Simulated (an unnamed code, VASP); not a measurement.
## Two plane-wave programs on Mo

```
Mo
1.0
     2.73702    0.00000    0.00000
     0.00000    4.46954    0.00000
     0.00000    0.00000   27.90245
Mo
11
Direct
  0.33333 0.50000 0.26879
  0.66667 0.00000 0.31503
  0.00000 0.50000 0.36128
  0.33333 0.00000 0.40752
  0.66667 0.50000 0.45376
  0.00000 0.00000 0.50000
  0.33333 0.50000 0.54624
  0.66667 0.00000 0.59248
  0.00000 0.50000 0.63872
  0.33333 0.00000 0.68497
  0.66667 0.50000 0.73121
```

Alike in both runs: task single point; functional PBE; k mesh 13 × 8 × 1; occupations gaussian, width 0.1 eV; no spin polarisation.

|  | VASP | unnamed code |
| --- | --- | --- |
| version | VASP 6.6.1 | unnamed code |
| potentials or method | VASP PAW PBE potentials, release 64 (Mo_sv) | scalar-relativistic, plane waves, PAW |
| plane-wave cutoff (eV) | 520 | 420 |
| valence electrons in the cell | 154 | 154 |

|  | VASP | unnamed code | unnamed code less VASP |
| --- | --- | --- | --- |
| gap on the k mesh at the Fermi level (eV) | none | none | - |
| rms of the force components (eV/Å) | 0.511 | 0.513 | +0.0024 |

Atom by atom the forces differ by 0.007 eV/Å (rms over components). A gap of «none» marks a metal or a gap that the smearing closes. The unnamed code's warnings: xc potential rough in thin density.

Cost of the runs:

- unnamed code: 53 s of wall time on 2 threads of an Intel Xeon Platinum 8488C (Sapphire Rapids), started by `dft run input.yaml --threads 2 --pin off --max-ram 5120MiB --backend cpu --events-out ev --progress --plain --runs-dir out`.

Each run was timed once on a host shared with other jobs, which can slow it. A time includes anything else that the run computed. The unnamed code was a development build. These times show the scale of the cost.
